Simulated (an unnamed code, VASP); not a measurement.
One calculation of Nb2N, two programs

File INCAR:

```
SYSTEM = Nb2N
PREC = Accurate ; ENCUT = 520
EDIFF = 1E-6 ; ISMEAR = 0
SIGMA = 0.1 ; LREAL = .FALSE.
LASPH = .TRUE. ; NELM = 120
ALGO = Normal ; ISIF = 2
LWAVE = .FALSE. ; LCHARG = .FALSE.
LDIPOL = .TRUE. ; IDIPOL = 3
DIPOL = 0.5 0.5 0.500 ; GGA = PE
IVDW = 12 ; NBANDS = 22
GGA_COMPAT = .FALSE. ; NELMDL = -8
```

Contents of KPOINTS:

```
Automatic mesh
0
G
  15 15 1
  0 0 0
```

The input POSCAR:

```
Nb2N
1.0
    3.0530000000      0.0000000000      0.0000000000
   -1.5265000000      2.6439755578      0.0000000000
    0.0000000000      0.0000000000     30.0000000000
Nb N
2 1
Direct
    0.3333333333      0.6666666667      0.5387166667
    0.6666666667      0.3333333333      0.4612833333
    0.0000000000      0.0000000000      0.5000000000
```

Input for the unnamed code:

```yaml
crystal:
  lattice:
    - [3.053, 0.0, 0.0]
    - [-1.5265, 2.6439755578, 0.0]
    - [0.0, 0.0, 30.0]
  atoms:
    - { symbol: Nb, position: [0.3333333333, 0.6666666667, 0.5387166667] }
    - { symbol: Nb, position: [0.6666666667, 0.3333333333, 0.4612833333] }
    - { symbol: "N", position: [0.0, 0.0, 0.5] }
  periodic: [true, true, false]
basis:
  ecutwfc: 420
kpoints:
  mp_grid: { grid: [15, 15, 1] }
hamiltonian:
  xc: pbe
  pseudopotentials: { kind: paw, paw: { folder: soft_1 } }
  dispersion: d3bj
scf:
  occupations: { method: gaussian, width: 0.1 }
output:
  forces: true
  stress: true
  eigenvalues: true
  write_density: true
  write_potential: true
  elf: true
  volumetric_format: npy
```

Alike in both runs: task single point; functional PBE; dispersion D3(BJ); k mesh 15 × 15 × 1; occupations gaussian, width 0.1 eV; no spin polarisation.

|  | VASP | unnamed code |
| --- | --- | --- |
| version | VASP 6.6.1 | unnamed code |
| potentials or method | VASP PAW PBE potentials, release 64 (Nb_sv, N), cutoff 520 eV | scalar-relativistic, plane waves, PAW |
| valence electrons in the cell | 31 | 31 |

The unnamed code gave:

| Quantity | Value |
| --- | --- |
| gap on the k mesh at the Fermi level (eV) | none |
| rms of the force components (eV/Å) | 0.020 |

**Question.** What did VASP give for the same quantities?

**Answer.** gap on the k mesh at the Fermi level (eV): none; rms of the force components (eV/Å): 0.011.

Atom by atom the forces differ by 0.009 eV/Å (rms over components). A gap of «none» marks a metal or a gap that the smearing closes. The unnamed code's warnings: xc potential rough in thin density.

Time and hardware:

|  | unnamed code | VASP |
| --- | --- | --- |
| wall time | 10 s | not given |
| run on | 1 thread | 1 core |
| processor | Arm Neoverse V2 | Intel Xeon 8259CL |
| launch command | `dft run input.yaml --threads 1 --pin off --max-ram 3072MiB --backend cpu --events-out ev --progress --plain --runs-dir out` | `mpirun -np 1 vasp_std > vasp.out` |

Each run was timed once on a host shared with other jobs, which can slow it. A time includes anything else that the run computed. The unnamed code was a development build. These times show the scale of the cost.
